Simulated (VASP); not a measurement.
Crystal: CsSnI3.

```xyz
40
Lattice="12.3145 0.0000 0.0000 0.0000 12.3145 0.0000 0.0000 0.0000 12.3145" Properties=species:S:1:pos:R:3 pbc="T T T"
Cs    0.0000    0.0000    0.0000
Cs    0.0000    0.0000    6.1572
Cs    0.0000    6.1572    0.0000
Cs    0.0000    6.1572    6.1572
Cs    6.1572    0.0000    0.0000
Cs    6.1572    0.0000    6.1572
Cs    6.1572    6.1572    0.0000
Cs    6.1572    6.1572    6.1572
Sn    3.0786    3.0786    3.0786
Sn    3.0786    3.0786    9.2358
Sn    3.0786    9.2358    3.0786
Sn    3.0786    9.2358    9.2358
Sn    9.2358    3.0786    3.0786
Sn    9.2358    3.0786    9.2358
Sn    9.2358    9.2358    3.0786
Sn    9.2358    9.2358    9.2358
I     3.0786    3.0786    0.0000
I     3.0786    3.0786    6.1572
I     3.0786    9.2358    0.0000
I     3.0786    9.2358    6.1572
I     9.2358    3.0786    0.0000
I     9.2358    3.0786    6.1572
I     9.2358    9.2358    0.0000
I     9.2358    9.2358    6.1572
I     0.0000    3.0786    3.0786
I     0.0000    3.0786    9.2358
I     0.0000    9.2358    3.0786
I     0.0000    9.2358    9.2358
I     6.1572    3.0786    3.0786
I     6.1572    3.0786    9.2358
I     6.1572    9.2358    3.0786
I     6.1572    9.2358    9.2358
I     3.0786    0.0000    3.0786
I     3.0786    0.0000    9.2358
I     3.0786    6.1572    3.0786
I     3.0786    6.1572    9.2358
I     9.2358    0.0000    3.0786
I     9.2358    0.0000    9.2358
I     9.2358    6.1572    3.0786
I     9.2358    6.1572    9.2358
```

Base run:

```yaml
Program: VASP 6.6.1
Functional: HSE06
Potentials_or_basis: VASP PAW PBE potentials, release 64 (Cs_sv, Sn_d, I)
Cutoff: 400 eV
k_mesh: 1 × 1 × 1, shifted
Occupations: fermi-dirac, width 0.05 eV
Spin: no spin polarisation
```

Its results: band gap on the k mesh 2.80 eV; pressure 0.4 GPa.

Task: The run is repeated on the same cell with these changes: functional from HSE06 to r2SCAN; cutoff from 400 eV to 550 eV. What comes out?

Result: Band gap on the k mesh 2.37 eV; pressure 0.4 GPa.

Caveats: the PAW data sets were made with another functional, which shifts forces and pressure a little; spin-orbit coupling is left out, which moves the levels of the heavy elements; a shifted mesh leaves out Γ, where band edges can lie.

A k mesh can miss the band edges.

Wall-clock times with 40 atoms in the input: r2SCAN single point, 16 min; HSE06 single point, 16 min. They ran on 4 MPI ranks of Intel Xeon Platinum 8488C (Sapphire Rapids). Launch command: `mpirun -np 4 vasp_std > vasp.out`. This isn't a like-for-like benchmark. The hosts were shared, so the times are rough.
